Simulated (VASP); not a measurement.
# Hg3P2 (R-3m) in VASP: a series of runs

Hg3P2 is run at these levels: PBE; tasks: relaxation of shape and atoms at fixed volume, single point.

Everything below comes from runs of VASP 6.6.1. Logs are shortened: lines on timing, memory, paths and dates and some standing lists are left out, and cuts for length are marked.

## (1) The cell of the first run

The structure is trigonal, space group R-3m (No. 166). The conventional cell has a = 7.087 Å, b = 7.087 Å, c = 9.910 Å, α = 90.00°, β = 90.00°, γ = 120.00°. Hg (site symmetry 2/m) has 2 P at 2.42 Å within 3.2 Å. P (site symmetry 3m) has 3 Hg at 2.42 Å within 3.2 Å.

## (2) Relaxation of shape and atoms at fixed volume, PBE (28.74 Å³/atom)

Contents of INCAR:

```
SYSTEM = Hg3P2
PREC     = Accurate       ! precision mode
ENCUT    = 600            ! plane-wave cutoff, eV
EDIFF    = 1E-6           ! SCF threshold, eV
ISMEAR   = 0              ! smearing method
SIGMA    = 0.02           ! smearing width, eV
LREAL    = .False.        ! projectors in reciprocal space
LASPH    = .True.         ! aspherical terms in the spheres
NELM     = 100            ! most SCF steps
ALGO     = Normal         ! electronic algorithm
ISIF     = 4              ! what is computed and relaxed
LWAVE    = .False.        ! write WAVECAR
LCHARG   = .False.        ! write CHGCAR
GGA      = PE             ! functional
IBRION   = 2              ! ionic algorithm
NSW      = 50             ! ionic steps
EDIFFG   = -0.01          ! ionic threshold
```

Contents of KPOINTS:

```
regular mesh
0
Gamma
  6 6 6
  0 0 0
```

Contents of POSCAR:

```
Hg3P2
1.0
    3.5433835875      2.0457734681      3.3034404512
   -3.5433835875      2.0457734681      3.3034404512
    0.0000000000     -4.0915469362      3.3034404512
Hg P
3 2
Direct
    0.5000000000      0.0000000000      0.0000000000
    0.0000000000      0.5000000000      0.0000000000
    0.0000000000      0.0000000000      0.5000000000
    0.2967481581      0.2967481581      0.2967481581
    0.7032518419      0.7032518419      0.7032518419
```

Potentials or basis: VASP PAW PBE potentials, release 64 (Hg, P).

Started as:

```
cat potpaw_PBE.64/Hg/POTCAR potpaw_PBE.64/P/POTCAR > POTCAR
mpirun -np 1 vasp_std > vasp.out
```

OUTCAR:

```text
SYSTEM = Hg3P2
   PREC = Accurate
   ENCUT = 600
   EDIFF = 1E-6
   ISMEAR = 0
   LREAL = .False.
   LASPH = .True.
   NELM = 100
   ISIF = 4
   GGA = PE
   IBRION = 2
   NSW = 50
   EDIFFG = -0.01

 ion  position               nearest neighbor table
   1  0.500  0.000  0.000-   4 2.42   5 2.42   2 3.54   2 3.54   3 3.54   3 3.54
   2  0.000  0.500  0.000-   4 2.42   5 2.42   1 3.54   1 3.54   3 3.54   3 3.54
   3  0.000  0.000  0.500-   4 2.42   5 2.42   1 3.54   2 3.54   2 3.54   1 3.54
   4  0.297  0.297  0.297-   1 2.42   2 2.42   3 2.42
   5  0.703  0.703  0.703-   1 2.42   2 2.42   3 2.42

  LATTYP: Found a trigonal (rhomboedric) cell.
 ALAT       =     5.2586571618
 COS(alpha) =     0.0919356658

  Lattice vectors:

 A1 = (   3.5433835875,   2.0457734681,   3.3034404512)
 A2 = (  -3.5433835875,   2.0457734681,   3.3034404512)
 A3 = (   0.0000000000,  -4.0915469362,   3.3034404512)

Analysis of symmetry for initial positions (statically):
=====================================================================
 Subroutine PRICEL returns:
 Original cell was already a primitive cell.

 Routine SETGRP: Setting up the symmetry group for a
 trigonal (rhombohedral) supercell.

 Subroutine GETGRP returns: Found 12 space group operations
 (whereof 12 operations were pure point group operations)
 out of a pool of 12 trial point group operations.

The static configuration has the point symmetry D_3d.

Analysis of symmetry for dynamics (positions and initial velocities):
=====================================================================
 Subroutine PRICEL returns:
 Original cell was already a primitive cell.

 Routine SETGRP: Setting up the symmetry group for a
 trigonal (rhombohedral) supercell.

 Subroutine GETGRP returns: Found 12 space group operations
 (whereof 12 operations were pure point group operations)
 out of a pool of 12 trial point group operations.

The dynamic configuration has the point symmetry D_3d.

 Subroutine INISYM returns: Found 12 space group operations
 (whereof 12 operations are pure point group operations),
 and found     1 'primitive' translations

----------------------------------------------------------------------------------------

                                     Primitive cell

  volume of cell :     143.6790

  direct lattice vectors                    reciprocal lattice vectors
     3.543383588  2.045773468  3.303440451     0.141108065  0.081468779  0.100904901
[... 102 lines left out ...]
   PSTRESS=    0.0 pullay stress
   NELECT =      46.0000    total number of electrons
   NUPDOWN=      -1.0000    fix difference up-down
   EMIN   =  10.00;   EMAX   =-10.00  energy-range for DOS
   EFERMI =   0.00;   METHOD = LEGACY
   ISMEAR =     0;   SIGMA  =   0.02  broadening in eV -4-tet -1-fermi 0-gaus
   EFERMI_NEDOS =   21; number of points for ismear=-14 and -15
   IALGO  =     38    algorithm
   IMIX   =      4    mixing-type and parameters
     AMIX     =   0.40;   BMIX     =  1.00
     AMIX_MAG =   1.60;   BMIX_MAG =  1.00
  volume/ion in A,a.u.               =      28.74       193.92
  Fermi-wavevector in a.u.,A,eV,Ry     =   1.119944  2.116387 17.065440  1.254274
  Thomas-Fermi vector in A             =   2.256587
   LORBIT       =      0    0 simple, 1 ext, 2 COOP (PROOUT), +10 PAW based schemes
   GGA     = PE    functional components
   LHFCALC =     F    Hartree Fock is set to
   AEXX    =    0.0000 exact exchange contribution
   IVDW    =     0    specifies the selected vdW correction
   LEPSILON=     F    determine dielectric tensor
   LRPA    =     F    only Hartree local field effects (RPA)
 conjugate gradient relaxation of ions
 non-spin polarized calculation
 Gauss-broadening in eV      SIGMA  =   0.02
  energy-cutoff  :      600.00
  volume of cell :      143.68
 maximum number of plane-waves:      4825
   NGX = 21   NGY = 21   NGZ = 21

--------------------------------------- Ionic step        1  -------------------------------------------

 number of electron      45.9999992 magnetization

 Free energy of the ion-electron system (eV)
  ---------------------------------------------------
  ext. energy  EPLUGINS =         0.00000000
  ---------------------------------------------------
  free energy    TOTEN  =       -10.70647455 eV

  energy without entropy =      -10.70647455  energy(sigma->0) =      -10.70647455

------------------------ aborting loop because EDIFF is reached ----------------------------------------

  FORCE on cell =-STRESS in cart. coord.  units (eV):
  Direction    XX          YY          ZZ          XY          YZ          ZX
  --------------------------------------------------------------------------------------
  -------------------------------------------------------------------------------------
  Total        2.3434505      2.3434505      1.7757255      0.0000000     -0.0000000      0.0000000
  in kB       26.1320163     26.1320163     19.8012669      0.0000000     -0.0000000      0.0000000
  external PRESSURE =      24.0217665 kB  Pullay stress =       0.0000000 kB
[... 221 lines left out ...]
--------------------------------------- Ionic step        7  -------------------------------------------

 number of electron      45.9999994 magnetization

 Free energy of the ion-electron system (eV)
  ---------------------------------------------------
  ext. energy  EPLUGINS =         0.00000000
  ---------------------------------------------------
  free energy    TOTEN  =       -10.73493735 eV

  energy without entropy =      -10.73493735  energy(sigma->0) =      -10.73493735

 E-fermi :   1.2673     XC(G=0):  -8.9471

 val. band max:        1.1512000823   @ k =   0.5000   0.5000   0.0000
 cond. band min:       2.7120107593   @ k =   0.0000   0.0000   0.0000
 fundamental gap:      1.5608106770
 Fermi energy:         1.2672931970

 k-point     1 :       0.0000    0.0000    0.0000
  band No.  band energies     occupation
      1      -9.9092      2.00000
      2      -7.7257      2.00000
      3      -6.1615      2.00000
      4      -6.1615      2.00000
      5      -5.7370      2.00000
      6      -5.3880      2.00000
[... 709 lines left out ...]
     26       4.2239      0.00000
     27       4.9378      0.00000

 [... further k-points ...]

------------------------ aborting loop because EDIFF is reached ----------------------------------------

  FORCE on cell =-STRESS in cart. coord.  units (eV):
  Direction    XX          YY          ZZ          XY          YZ          ZX
  --------------------------------------------------------------------------------------
  -------------------------------------------------------------------------------------
  Total        0.8242698      0.8242698      0.7728201      0.0000000      0.0000000      0.0000000
  in kB        9.1915026      9.1915026      8.6177828      0.0000000      0.0000000      0.0000000
  external PRESSURE =       9.0002627 kB  Pullay stress =       0.0000000 kB
[... 20 lines left out ...]
  FREE ENERGIE OF THE ION-ELECTRON SYSTEM (eV)
  ---------------------------------------------------
  free  energy   TOTEN  =       -10.7349373470 eV

  energy  without entropy=      -10.7349373470  energy(sigma->0) =      -10.73493735

 reached required accuracy - stopping structural energy minimisation
```

CONTCAR:

```text
Hg3P2
   1.00000000000000
     3.5719879249066593    2.0622881900051886    3.2507446525233155
    -3.5719879249066593    2.0622881900051886    3.2507446525233155
    -0.0000000000000000   -4.1245763800103772    3.2507446525233155
  Hg              P
     3     2
Direct
     0.5000000000000000    0.0000000000000000    0.0000000000000000
     0.0000000000000000    0.5000000000000000    0.0000000000000000
     0.0000000000000000    0.0000000000000000    0.5000000000000000
     0.3023235739121096    0.3023235739121096    0.3023235739121096
     0.6976764260878905    0.6976764260878905    0.6976764260878905

  0.00000000E+00  0.00000000E+00  0.00000000E+00
  0.00000000E+00  0.00000000E+00  0.00000000E+00
  0.00000000E+00  0.00000000E+00  0.00000000E+00
  0.00000000E+00  0.00000000E+00  0.00000000E+00
  0.00000000E+00  0.00000000E+00  0.00000000E+00
```

It took 6.3 min on 1 thread of Intel Xeon Platinum 8488C (Sapphire Rapids), shared host; peak memory 0.34 GiB.

Results:

| Item | Value |
| --- | --- |
| Free energy | -10.7349 eV |
| Energy gained by relaxing | 5.7 meV/atom |
| Ionic steps | 7 |
| Pressure after relaxing | 0.9 GPa |
| Largest force after relaxing | 0.006 eV/Å |
| Band gap on the k mesh | 1.56 eV (least direct gap 1.80 eV) |

Forces on the atoms (eV/Å):
```
Hg   0.000  0.000  0.000
Hg   0.000  0.000  0.000
Hg   0.000  0.000  0.000
P    0.000  0.000  0.006
P    0.000  0.000 -0.006
```

Step by step:
```
step  energy change (eV)  largest force (eV/Å)  pressure (GPa)  volume (Å³)
   1              0.0000                0.4348            2.40       143.68
   2             -0.0165                0.2692            1.83       143.68
   3             -0.0276                0.0511            0.76       143.68
   4             -0.0278                0.0160            0.89       143.68
   5             -0.0278                0.0075            0.91       143.68
   6             -0.0280                0.0041            0.91       143.68
   7             -0.0285                0.0055            0.90       143.68
```

Final structure:
```
Hg P
1.0
     3.57199    2.06229    3.25074
    -3.57199    2.06229    3.25074
     0.00000   -4.12458    3.25074
Hg P
3 2
Direct
  0.50000 0.00000 0.00000
  0.00000 0.50000 0.00000
  0.00000 0.00000 0.50000
  0.30232 0.30232 0.30232
  0.69768 0.69768 0.69768
```

Caveat: spin-orbit coupling is left out, which moves the levels of the heavy elements. A k mesh can miss the band edges.

## (3) Relaxation of shape and atoms at fixed volume, PBE (29.72 Å³/atom)

This run uses another cell than the first one, of 29.72 Å³/atom.

Contents of INCAR:

```
PREC     = Accurate       # precision mode
ENCUT    = 600            # plane-wave cutoff, eV
EDIFF    = 1E-7           # SCF threshold, eV
ISMEAR   = 0              # smearing method
SIGMA    = 0.02           # smearing width, eV
LREAL    = F              # projectors in reciprocal space
LASPH    = T              # aspherical terms in the spheres
NELM     = 80             # most SCF steps
ALGO     = Normal         # electronic algorithm
ISIF     = 4              # what is computed and relaxed
LWAVE    = F              # write WAVECAR
LCHARG   = F              # write CHGCAR
GGA      = PE             # functional
IBRION   = 2              # ionic algorithm
NSW      = 50             # ionic steps
EDIFFG   = -0.01          # ionic threshold
```

Contents of KPOINTS:

```
regular mesh
0
Gamma
  6 6 6
```

Contents of POSCAR:

```
Hg3P2
1.0
    3.5616342229      2.0563104773      3.3811381015
   -3.5616342229      2.0563104773      3.3811381015
    0.0000000000     -4.1126209547      3.3811381015
Hg P
3 2
Direct
    0.5000000000      0.0000000000      0.0000000000
    0.0000000000      0.5000000000      0.0000000000
    0.0000000000      0.0000000000      0.5000000000
    0.2922906271      0.2922906271      0.2922906271
    0.7077093729      0.7077093729      0.7077093729
```

Potentials or basis: VASP PAW PBE potentials, release 64 (Hg, P).

Started as:

```
cat potpaw_PBE.64/Hg/POTCAR potpaw_PBE.64/P/POTCAR > POTCAR
mpirun -np 1 vasp_std > vasp.out
```

Wall time 9.5 min (1 thread of Intel Xeon Platinum 8488C (Sapphire Rapids), shared host); peak memory 0.42 GiB.

The run converged. Its results:

- Free energy: -10.7561 eV
- Energy gained by relaxing: 5.4 meV/atom
- Ionic steps: 6
- Pressure after relaxing: 0.5 GPa
- Band gap on the k mesh: 1.62 eV (least direct gap 1.85 eV)

Forces on the atoms (eV/Å):
```
Hg   0.000  0.000  0.000
Hg   0.000  0.000  0.000
Hg   0.000  0.000  0.000
P    0.000  0.000 -0.003
P    0.000  0.000  0.003
```

The path:
```
step  energy change (eV)  largest force (eV/Å)  pressure (GPa)  volume (Å³)
   1              0.0000                0.4216            2.00       148.58
   2             -0.0156                0.2652            1.47       148.58
   3             -0.0266                0.0234            0.51       148.58
   4             -0.0266                0.0124            0.55       148.58
   5             -0.0268                0.0096            0.54       148.58
   6             -0.0271                0.0027            0.54       148.58
```

Final structure:
```
Hg P
1.0
     3.58748    2.07123    3.33259
    -3.58748    2.07123    3.33259
     0.00000   -4.14247    3.33259
Hg P
3 2
Cartesian
  1.7937 1.0356 1.6663
  -1.7937 1.0356 1.6663
  0.0000 -2.0712 1.6663
  0.0000 0.0000 2.9776
  0.0000 0.0000 7.0201
```

Levels at points of the mesh, in eV from the valence-band top:
```
           k point  band 19  band 20  band 21  band 22  band 23  band 24  band 25  band 26  band 27
(0.00, 0.00, 0.00)    -2.55    -2.05    -0.86    -0.86    -0.49     1.62     1.62     2.44     3.94
(0.50, 0.00, 0.00)    -3.10    -2.45    -1.23    -1.16    -0.18     3.11     3.50     3.52     4.10
(0.50, 0.50, 0.00)    -3.83    -2.09    -0.69    -0.57     0.00     1.85     2.32     2.89     2.90
(0.50, 0.50, 0.50)    -3.18    -2.54    -2.20    -2.20    -1.61     2.52     4.39     4.39     4.76
```

Caveat: spin-orbit coupling is left out, which moves the levels of the heavy elements.

[end of part 1 of 2]
